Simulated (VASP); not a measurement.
# Hf3Si2 (P6/mmm) in VASP: single point with PBE

Aim: the single point of Hf3Si2 with PBE.

Program: VASP 6.6.1. These are calculated values, not measurements. Logs are shortened: lines on timing, memory, paths and dates and some standing lists are left out, and cuts for length are marked.

## 1. The cell of the first run

The structure is hexagonal, space group P6/mmm (No. 191). Conventional cell: a = 4.736 Å, b = 4.736 Å, c = 5.625 Å, α = 90.00°, β = 90.00°, γ = 120.00°. Within 3.1 Å of Hf (site symmetry mmm) lie 4 Hf at 2.37 Å and 4 Si at 2.68 Å. Within 3.3 Å of Si (site symmetry 6mm) lie 2 Si at 2.50 to 3.12 Å and 6 Hf at 2.68 Å.

## 2. Single point, PBE

INCAR reads:

```
SYSTEM = Hf3Si2
PREC     = Accurate       ! precision mode
ENCUT    = 520            ! plane-wave cutoff, eV
EDIFF    = 1E-7           ! SCF threshold, eV
ISMEAR   = 0              ! smearing method
SIGMA    = 0.1            ! smearing width, eV
LREAL    = .False.        ! projectors in reciprocal space
LASPH    = .True.         ! aspherical terms in the spheres
NELM     = 80             ! most SCF steps
ALGO     = Normal         ! electronic algorithm
ISIF     = 2              ! what is computed and relaxed
LWAVE    = .False.        ! write WAVECAR
LCHARG   = .True.         ! write CHGCAR
GGA      = PE             ! functional
LELF     = .True.         ! ELF
LVHAR    = .True.       
NBANDS   = 27             ! bands
```

KPOINTS reads:

```
regular mesh
0
Gamma
  6 6 4
  0 0 0
```

POSCAR reads:

```
Hf3Si2
1.0
    4.7356517000      0.0000000000      0.0000000000
   -2.3678258500      4.1011946800      0.0000000000
    0.0000000000      0.0000000000      5.6251576100
Hf Si
3 2
Direct
    0.5000000000      0.0000000000      0.0000000000
    0.0000000000      0.5000000000      0.0000000000
    0.5000000000      0.5000000000      0.0000000000
    0.0000000000      0.0000000000      0.7775846400
    0.0000000000      0.0000000000      0.2224153600
```

Potentials or basis: VASP PAW PBE potentials, release 64 (Hf_pv, Si).

Started as:

```console
> cat potpaw_PBE.64/Hf_pv/POTCAR potpaw_PBE.64/Si/POTCAR > POTCAR
> mpirun -np 1 vasp_std > vasp.out
```

OUTCAR:

```text
SYSTEM = Hf3Si2
   PREC = Accurate
   ENCUT = 520
   EDIFF = 1E-7
   ISMEAR = 0
   LREAL = .False.
   LASPH = .True.
   NELM = 80
   ISIF = 2
   GGA = PE

 ion  position               nearest neighbor table
   1  0.500  0.000  0.000-   2 2.37   3 2.37   3 2.37   2 2.37   4 2.68   4 2.68   5 2.68   5 2.68

   2  0.000  0.500  0.000-   3 2.37   3 2.37   1 2.37   1 2.37   4 2.68   5 2.68   4 2.68   5 2.68

   3  0.500  0.500  0.000-   2 2.37   2 2.37   1 2.37   1 2.37   4 2.68   5 2.68   4 2.68   5 2.68

   4  0.000  0.000  0.778-   5 2.50   1 2.68   1 2.68   2 2.68   2 2.68   3 2.68   3 2.68   5 3.12

   5  0.000  0.000  0.222-   4 2.50   1 2.68   1 2.68   2 2.68   2 2.68   3 2.68   3 2.68   4 3.12

  LATTYP: Found a hexagonal cell.
 ALAT       =     4.7356517000
 C/A-ratio  =     1.1878317846

  Lattice vectors:

 A1 = (   4.7356517000,   0.0000000000,   0.0000000000)
 A2 = (  -2.3678258500,   4.1011946800,   0.0000000000)
 A3 = (   0.0000000000,   0.0000000000,   5.6251576100)

Analysis of symmetry for initial positions (statically):
=====================================================================
 Subroutine PRICEL returns:
 Original cell was already a primitive cell.

 Routine SETGRP: Setting up the symmetry group for a
 hexagonal supercell.

 Subroutine GETGRP returns: Found 24 space group operations
 (whereof 24 operations were pure point group operations)
 out of a pool of 24 trial point group operations.

The static configuration has the point symmetry D_6h.

Analysis of symmetry for dynamics (positions and initial velocities):
=====================================================================
 Subroutine PRICEL returns:
 Original cell was already a primitive cell.

 Routine SETGRP: Setting up the symmetry group for a
 hexagonal supercell.

 Subroutine GETGRP returns: Found 24 space group operations
 (whereof 24 operations were pure point group operations)
 out of a pool of 24 trial point group operations.

The dynamic configuration has the point symmetry D_6h.

 Subroutine INISYM returns: Found 24 space group operations
 (whereof 24 operations are pure point group operations),
 and found     1 'primitive' translations

----------------------------------------------------------------------------------------

                                     Primitive cell

  volume of cell :     109.2509

  direct lattice vectors                    reciprocal lattice vectors
     4.735651700  0.000000000  0.000000000     0.211164178  0.121915695  0.000000000
    -2.367825850  4.101194680  0.000000000     0.000000000  0.243831390  0.000000000
     0.000000000  0.000000000  5.625157610     0.000000000  0.000000000  0.177772797

  length of vectors
     4.735651700  4.735651704  5.625157610     0.243831390  0.243831390  0.177772797

  position of ions in fractional coordinates (direct lattice)
     0.500000000  0.000000000  0.000000000
     0.000000000  0.500000000  0.000000000
     0.500000000  0.500000000  0.000000000
     0.000000000  0.000000000  0.777584640
     0.000000000  0.000000000  0.222415360

  ion indices of the primitive-cell ions
   primitive index   ion index
                 1           1
                 2           2
                 3           3
                 4           4
                 5           5

----------------------------------------------------------------------------------------

 KPOINTS: regular mesh

Automatic generation of k-mesh.
 Grid dimensions read from file:
 generate k-points for:    6    6    4

 Generating k-lattice:

  Cartesian coordinates                     Fractional coordinates (reciprocal lattice)
     0.035194030  0.020319283  0.000000000     0.166666667  0.000000000  0.000000000
     0.000000000  0.040638565  0.000000000     0.000000000  0.166666667  0.000000000
     0.000000000  0.000000000  0.044443199     0.000000000  0.000000000  0.250000000

  Length of vectors
     0.040638565  0.040638565  0.044443199

  Shift w.r.t. Gamma in fractional coordinates (k-lattice)
     0.000000000  0.000000000  0.000000000

 Subroutine IBZKPT returns following result:
 ===========================================

 Found     21 irreducible k-points:

 Following reciprocal coordinates:
            Coordinates               Weight
  0.000000  0.000000  0.000000      1.000000
  0.166667  0.000000  0.000000      6.000000
  0.333333  0.000000  0.000000      6.000000
  0.500000  0.000000  0.000000      3.000000
  0.166667  0.166667  0.000000      6.000000
  0.333333  0.166667  0.000000     12.000000
[... 13 lines left out ...]
  0.333333  0.166667  0.500000     12.000000
  0.333333  0.333333  0.500000      2.000000
   k-points           NKPTS =     21   k-points in BZ     NKDIM =     21   number of bands    NBANDS=     27
   number of dos      NEDOS =    301   number of ions     NIONS =      5
   total plane-waves  NPLWV =  54432
   dimension x,y,z NGX =    36 NGY =   36 NGZ =   42
   dimension x,y,z NGXF=    72 NGYF=   72 NGZF=   84
   ions per type =               3   2
   NGX,Y,Z   is equivalent  to a cutoff of  12.64, 12.64, 12.41 a.u.
   NGXF,Y,Z  is equivalent  to a cutoff of  25.28, 25.28, 24.83 a.u.
 SYSTEM =  Hf3Si2
   PREC   = accura    normal or accurate (medium, high low for compatibility)
   ISTART =      0    job   : 0-new  1-cont  2-samecut
   ICHARG =      2    charge: 1-file 2-atom 10-const
   ISPIN  =      1    spin polarized calculation?
   LNONCOLLINEAR =      F non collinear calculations
   LSORBIT =      F    spin-orbit coupling
   LASPH  =      T    aspherical Exc in radial PAW
   ENCUT  =  520.0 eV  38.22 Ry    6.18 a.u.   8.81  8.81 10.46*2*pi/ulx,y,z
   NELM   =     80;   NELMIN=  2; NELMDL= -5     # of ELM steps
   EDIFF  = 0.1E-06   stopping-criterion for ELM
   LREAL  =      F    real-space projection
   EDIFFG = 0.1E-05   stopping-criterion for IOM
   NSW    =      0    number of steps for IOM
   IBRION =     -1    ionic relax: 0-MD 1-quasi-New 2-CG
   NFREE  =      0    steps in history (QN), initial steepest desc. (CG)
   ISIF   =      2    stress and relaxation
   ISYM   =      2    0-nonsym 1-usesym 2-fastsym
   POTIM  = 0.5000    time-step for ionic-motion
   TEBEG  =    0.0;   TEEND  =   0.0 temperature during run
   PSTRESS=    0.0 pullay stress
   NELECT =      38.0000    total number of electrons
   NUPDOWN=      -1.0000    fix difference up-down
   EMIN   =  10.00;   EMAX   =-10.00  energy-range for DOS
   EFERMI =   0.00;   METHOD = LEGACY
   ISMEAR =     0;   SIGMA  =   0.10  broadening in eV -4-tet -1-fermi 0-gaus
   EFERMI_NEDOS =   21; number of points for ismear=-14 and -15
   IALGO  =     38    algorithm
   IMIX   =      4    mixing-type and parameters
     AMIX     =   0.40;   BMIX     =  1.00
     AMIX_MAG =   1.60;   BMIX_MAG =  1.00
  volume/ion in A,a.u.               =      21.85       147.45
  Fermi-wavevector in a.u.,A,eV,Ry     =   1.151316  2.175671 18.034900  1.325528
  Thomas-Fermi vector in A             =   2.287974
   LORBIT       =      0    0 simple, 1 ext, 2 COOP (PROOUT), +10 PAW based schemes
   GGA     = PE    functional components
   LHFCALC =     F    Hartree Fock is set to
   AEXX    =    0.0000 exact exchange contribution
   IVDW    =     0    specifies the selected vdW correction
   LEPSILON=     F    determine dielectric tensor
   LRPA    =     F    only Hartree local field effects (RPA)
 non-spin polarized calculation
 Gauss-broadening in eV      SIGMA  =   0.10
  energy-cutoff  :      520.00
  volume of cell :      109.25
 maximum number of plane-waves:      2991
 NGX is ok and might be reduce to    36
   NGX = 17   NGY = 17   NGZ = 21

 number of electron      37.9999997 magnetization

 Free energy of the ion-electron system (eV)
  ---------------------------------------------------
  ext. energy  EPLUGINS =         0.00000000
  ---------------------------------------------------
  free energy    TOTEN  =       -32.08429774 eV

  energy without entropy =      -32.06996591  energy(sigma->0) =      -32.07713183

 E-fermi :   3.9142     XC(G=0):  -9.8397

 val. band max:        3.8272371604   @ k =   0.3333   0.3333   0.0000
 cond. band min:       3.9166134888   @ k =   0.1667   0.0000   0.2500
 fundamental gap:      0.0893763284
 Fermi energy:         3.9142166869

 k-point     1 :       0.0000    0.0000    0.0000
  band No.  band energies     occupation
      1     -29.4805      2.00000
      2     -27.3241      2.00000
      3     -27.3241      2.00000
      4     -26.1545      2.00000
      5     -25.1358      2.00000
      6     -25.1358      2.00000
[... 19 lines left out ...]
     26      10.5772      0.00000
     27      10.6014      0.00000

 k-point     2 :       0.1667    0.0000    0.0000
  band No.  band energies     occupation
      1     -29.2396      2.00000
      2     -27.2939      2.00000
      3     -27.1362      2.00000
      4     -26.0984      2.00000
      5     -25.2013      2.00000
      6     -25.1372      2.00000
[... 19 lines left out ...]
     26       9.3904      0.00000
     27       9.8923      0.00000

 k-point     3 :       0.3333    0.0000    0.0000
  band No.  band energies     occupation
      1     -28.6667      2.00000
      2     -27.1038      2.00000
      3     -26.6039      2.00000
      4     -25.9511      2.00000
      5     -25.3676      2.00000
      6     -25.1535      2.00000
[... 19 lines left out ...]
     26       8.4937      0.00000
     27       8.5033      0.00000

 k-point     4 :       0.5000    0.0000    0.0000
  band No.  band energies     occupation
      1     -28.3359      2.00000
      2     -26.4127      2.00000
      3     -26.3452      2.00000
      4     -25.9066      2.00000
      5     -25.8293      2.00000
      6     -25.7244      2.00000
[... 19 lines left out ...]
     26       7.2596      0.00000
     27       7.7744      0.00000
[... 426 lines left out ...]
      4     -25.9954      2.00000
      5     -25.3186      2.00000
      6     -25.1403      2.00000
[... 19 lines left out ...]
     26       8.3047      0.00000
     27       8.3893      0.00000

 k-point    20 :       0.3333    0.1667    0.5000
  band No.  band energies     occupation
      1     -28.2117      2.00000
      2     -27.0383      2.00000
      3     -26.1622      2.00000
      4     -25.9870      2.00000
      5     -25.8312      2.00000
      6     -25.4959      2.00000
[... 19 lines left out ...]
     26       8.0178      0.00000
     27       8.3133      0.00000

 k-point    21 :       0.3333    0.3333    0.5000
  band No.  band energies     occupation
      1     -27.4739      2.00000
      2     -27.4739      2.00000
      3     -26.7098      2.00000
      4     -25.6650      2.00000
      5     -25.6650      2.00000
      6     -25.2095      2.00000
[... 19 lines left out ...]
     26       8.6546      0.00000
     27       9.0987      0.00000

------------------------ aborting loop because EDIFF is reached ----------------------------------------

  FORCE on cell =-STRESS in cart. coord.  units (eV):
  Direction    XX          YY          ZZ          XY          YZ          ZX
  --------------------------------------------------------------------------------------
  -------------------------------------------------------------------------------------
  Total       37.9265405     37.9265405      2.7221966      0.0000000     -0.0000000     -0.0000000
  in kB      556.1974302    556.1974314     39.9213519      0.0000000     -0.0000000     -0.0000000
  external PRESSURE =     384.1054045 kB  Pullay stress =       0.0000000 kB

 VOLUME and BASIS-vectors are now :
 -----------------------------------------------------------------------------
  energy-cutoff  :      520.00
  volume of cell :      109.25
      direct lattice vectors                 reciprocal lattice vectors
     4.735651700  0.000000000  0.000000000     0.211164178  0.121915695  0.000000000
    -2.367825850  4.101194680  0.000000000     0.000000000  0.243831390  0.000000000
     0.000000000  0.000000000  5.625157610     0.000000000  0.000000000  0.177772797

 POSITION                                       TOTAL-FORCE (eV/Angst)
 -----------------------------------------------------------------------------------
      2.36783      0.00000      0.00000        -0.000000      0.000000      0.000000
     -1.18391      2.05060      0.00000        -0.000000      0.000000      0.000000
      1.18391      2.05060      0.00000        -0.000000      0.000000      0.000000
      0.00000      0.00000      4.37404         0.000000     -0.000000     -2.009393
      0.00000      0.00000      1.25112        -0.000000      0.000000      2.009393
 -----------------------------------------------------------------------------------
    total drift:                                0.000000      0.000000     -0.000000

  FREE ENERGIE OF THE ION-ELECTRON SYSTEM (eV)
  ---------------------------------------------------
  free  energy   TOTEN  =       -32.0842977404 eV

  energy  without entropy=      -32.0699659117  energy(sigma->0) =      -32.07713183
```

It took 45 s on 1 thread of Intel Xeon 6975P-C, shared host; peak memory 0.24 GiB.

Results:

```
Free energy            : -32.0843 eV
Pressure               : 38.4 GPa
Largest force          : 2.009 eV/Å
Band gap on the k mesh : zero (band 19 reaches 4.27 eV, above the bottom of band 20 at 3.58 eV)
```

Forces on the atoms (eV/Å):
```
Hf   0.000  0.000  0.000
Hf   0.000  0.000  0.000
Hf   0.000  0.000  0.000
Si   0.000  0.000 -2.009
Si   0.000  0.000  2.009
```

Caveat: spin-orbit coupling is left out, which moves the levels of the heavy elements; forces of over 1 eV/Å act on the atoms, so gaps and moduli don't describe the material at rest.
